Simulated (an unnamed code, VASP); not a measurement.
## Two plane-wave programs on Ti2Co

File INCAR:

```
PREC     = Accurate       # precision mode
ENCUT    = 520            # plane-wave cutoff, eV
EDIFF    = 1E-6           # SCF threshold, eV
ISMEAR   = 0              # smearing method
SIGMA    = 0.1            # smearing width, eV
LREAL    = F              # projectors in reciprocal space
LASPH    = T              # aspherical terms in the spheres
NELM     = 150            # most SCF steps
ALGO     = Fast           # electronic algorithm
ISIF     = 2              # what is computed and relaxed
LWAVE    = F              # write WAVECAR
LCHARG   = F              # write CHGCAR
ISPIN    = 2              # spin polarisation
MAGMOM   = 0 0 0 0 0.59 0.59 # initial moments
LORBIT   = 11             # projections on sites
LMAXMIX  = 4              # l up to which the mixer works
GGA      = PS             # functional
NBANDS   = 46             # bands
KPAR     = 4
```

KPOINTS

```
Automatic mesh
0
Gamma
  14 14 14
```

The input POSCAR:

```
Ti2Co
1.0
    0.0000000000      3.3650000000      3.3650000000
    3.3650000000      0.0000000000      3.3650000000
    3.3650000000      3.3650000000      0.0000000000
Ti Co
4 2
Direct
    0.1250000000      0.1250000000      0.1250000000
    0.6250000000      0.1250000000      0.1250000000
    0.1250000000      0.1250000000      0.6250000000
    0.1250000000      0.6250000000      0.1250000000
    0.5000000000      0.5000000000      0.5000000000
    0.7500000000      0.7500000000      0.7500000000
```

Input for the unnamed code:

```yaml
crystal:
  lattice:
    - [0.0, 3.365, 3.365]
    - [3.365, 0.0, 3.365]
    - [3.365, 3.365, 0.0]
  atoms:
    - { symbol: Ti, position: [0.125, 0.125, 0.125] }
    - { symbol: Ti, position: [0.625, 0.125, 0.125] }
    - { symbol: Ti, position: [0.125, 0.125, 0.625] }
    - { symbol: Ti, position: [0.125, 0.625, 0.125] }
    - { symbol: Co, position: [0.5, 0.5, 0.5], spin: 0.59 }
    - { symbol: Co, position: [0.75, 0.75, 0.75], spin: 0.59 }
basis:
  ecutwfc: 420
kpoints:
  mp_grid: { grid: [14, 14, 14] }
hamiltonian:
  xc: pbesol
scf:
  occupations: { method: gaussian, width: 0.1 }
output:
  forces: true
  stress: true
  eigenvalues: true
  populations: true
  write_density: true
  write_potential: true
  elf: true
  volumetric_format: npy
magnetization:
  spin_polarized: true
```

Alike in both runs: task single point; functional PBEsol; k mesh 14 × 14 × 14; occupations gaussian, width 0.1 eV; collinear spin.

|  | VASP | unnamed code |
| --- | --- | --- |
| version | VASP 6.6.1 | unnamed code |
| potentials or method | VASP PAW PBE potentials, release 64 (Ti_sv, Co) | scalar-relativistic, plane waves, PAW |
| plane-wave cutoff (eV) | 520 | 420 |
| valence electrons in the cell | 66 | 82 |

|  | VASP | unnamed code | unnamed code less VASP |
| --- | --- | --- | --- |
| gap on the k mesh at the Fermi level (eV) | none | none | - |
| pressure (GPa) | 16.0 | 16.0 | +0.06 |
| net moment per atom (μB) | 0.19 | 0.19 | +0.002 |
| size of the moment on the site where the two differ most (μB) | 0.51 | 0.53 | +0.020 |

VASP's potentials were made for PBE, not for PBEsol. Site moments also hang on the region over which each program counts them. A gap of «none» marks a metal or a gap that the smearing closes. With one functional, cell and mesh, what is left measures potentials, basis and numerics. VASP's potentials hold 66 valence electrons a cell and the unnamed code's 82, so a difference there can come from the potentials and not from the codes.

Cost of the runs:

|  | unnamed code | VASP |
| --- | --- | --- |
| wall time | 131 s | not given |
| run on | 1 thread | 4 cores (one MPI rank each) |
| processor | Intel Xeon Platinum 8259CL (Skylake/Cascade Lake) | virtual AMD Turin |
| launch command | `dft run input.yaml --threads 1 --pin off --max-ram 2560MiB --backend cpu --events-out ev --progress --plain --runs-dir out` | `mpirun -np 4 vasp_std > vasp.out` |

Each time is that of a single run on a shared host, so it is rough. A time includes anything else that the run computed. The unnamed code was a development build. These times show the scale of the cost.
